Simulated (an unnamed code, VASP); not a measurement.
ZrN: VASP beside the unnamed code

```
Zr N
1.0
     0.00000    2.30000    2.30000
     2.30000    0.00000    2.30000
     2.30000    2.30000    0.00000
Zr N
1 1
Direct
  0.50000 0.50000 0.50000
  0.00000 0.00000 0.00000
```

Alike in both runs: task single point; functional r2SCAN; dispersion D4; k mesh 10 × 10 × 10; occupations methfessel-paxton of order 1, width 0.1 eV; no spin polarisation.

|  | VASP | unnamed code |
| --- | --- | --- |
| version | VASP 6.6.1 | unnamed code |
| potentials or method | VASP PAW PBE potentials, release 64 (Zr_sv, N) | unnamed-code PAW |
| plane-wave cutoff (eV) | 660 | 500 |
| valence electrons in the cell | 17 | 17 |

|  | VASP | unnamed code | unnamed code less VASP |
| --- | --- | --- | --- |
| gap on the k mesh at the Fermi level (eV) | none | none | - |
| pressure (GPa) | -3.6 | -3.9 | -0.31 |

VASP's potentials were made for PBE, not for r2SCAN. A gap of «none» marks a metal or a gap that the smearing closes.

How long it took:

- unnamed code: 2.8 s of wall time on 1 thread of an Arm Neoverse V1, started by `dft run input.yaml --threads 1 --pin off --max-ram 2560MiB --backend cpu --events-out ev --progress --plain --runs-dir out`.

Each time is that of a single run on a shared host, so it is rough. A time includes anything else that the run computed. The unnamed code was a development build. These times show the scale of the cost.
